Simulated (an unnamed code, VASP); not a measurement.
Lu2ScN3: VASP beside the unnamed code

Contents of INCAR:

```
SYSTEM = Lu2ScN3
PREC = Accurate
ENCUT = 600
EDIFF = 1E-6
ISMEAR = 0
SIGMA = 0.1
LREAL = .FALSE.
LASPH = .TRUE.
NELM = 60
ALGO = Normal
ISIF = 3
LWAVE = .FALSE.
LCHARG = .FALSE.
GGA = PE
IBRION = 2
NSW = 90
EDIFFG = -0.04
```

KPOINTS

```
regular mesh
0
G
  6 6 2
  0 0 0
```

File POSCAR:

```
Lu2ScN3
1.0
    4.1507613800      0.0000000000      0.0000000000
   -2.0753806900      3.5946648000      0.0000000000
    0.0000000000      0.0000000000      7.9069437300
Lu Sc N
2 1 3
Direct
    0.6666666700      0.3333333300      0.8199466100
    0.6666666700      0.3333333300      0.1800533900
    0.0000000000      0.0000000000      0.0000000000
    0.0000000000      0.0000000000      0.2174611200
    0.0000000000      0.0000000000      0.7825388800
    0.0000000000      0.0000000000      0.5000000000
```

Input for the unnamed code:

```yaml
crystal:
  lattice:
    - [4.15076138, 0.0, 0.0]
    - [-2.07538069, 3.5946648, 0.0]
    - [0.0, 0.0, 7.90694373]
  atoms:
    - { symbol: Lu, position: [0.66666667, 0.33333333, 0.81994661] }
    - { symbol: Lu, position: [0.66666667, 0.33333333, 0.18005339] }
    - { symbol: Sc, position: [0.0, 0.0, 0.0] }
    - { symbol: "N", position: [0.0, 0.0, 0.21746112] }
    - { symbol: "N", position: [0.0, 0.0, 0.78253888] }
    - { symbol: "N", position: [0.0, 0.0, 0.5] }
basis:
  ecutwfc: 420
kpoints:
  mp_grid: { grid: [6, 6, 2] }
hamiltonian:
  xc: pbe
scf:
  occupations: { method: gaussian, width: 0.1 }
  lower_state_search: "off"
output:
  forces: true
  stress: true
  eigenvalues: true
relax:
  adjacent_minimum: "off"
  f_tol: 0.04
  max_steps: 70
  cell: { stress_tol: 0.4 }
```

Alike in both runs: task relaxation of cell and atoms; functional PBE; k mesh 6 × 6 × 2; occupations gaussian, width 0.1 eV; no spin polarisation.

```csv
,VASP,unnamed code
version,VASP 6.6.1,unnamed code
potentials or method,"VASP PAW PBE potentials, release 64 (Lu, Sc_sv, N), cutoff 600 eV","scalar-relativistic, plane waves, PAW"
valence electrons in the cell,76,76
```

VASP gave:

| Property | Result |
| --- | --- |
| gap on the k mesh at the Fermi level, each at its own relaxed structure (eV) | none |
| relaxed volume (Å³/atom) | 15.76 |
| relaxed length of the cell vector where the two differ most in proportion (Å) | 3.457 |

**Question.** Estimate the unnamed code's values.

**Answer.** gap on the k mesh at the Fermi level, each at its own relaxed structure (eV): none; relaxed volume (Å³/atom): 15.67; relaxed length of the cell vector where the two differ most in proportion (Å): 3.449.

A gap of «none» marks a metal or a gap that the smearing closes.

The k mesh is coarse, so the values compare programs but aren't converged. Neither program's run includes spin-orbit coupling. Noted on VASP's run: the volume moved by over 15 %.

Run times:

- unnamed code: 185 s of wall time on 1 thread of an Arm Neoverse V1, started by `dft run input.yaml --threads 1 --pin off --max-ram 2560MiB --backend cpu --events-out ev --progress --plain --runs-dir out`.

Each time is that of a single run on a host shared with other jobs, which can slow it. The unnamed code's time covers its whole relaxation, of 14 steps. The unnamed code was a development build. These times show the scale of the cost.
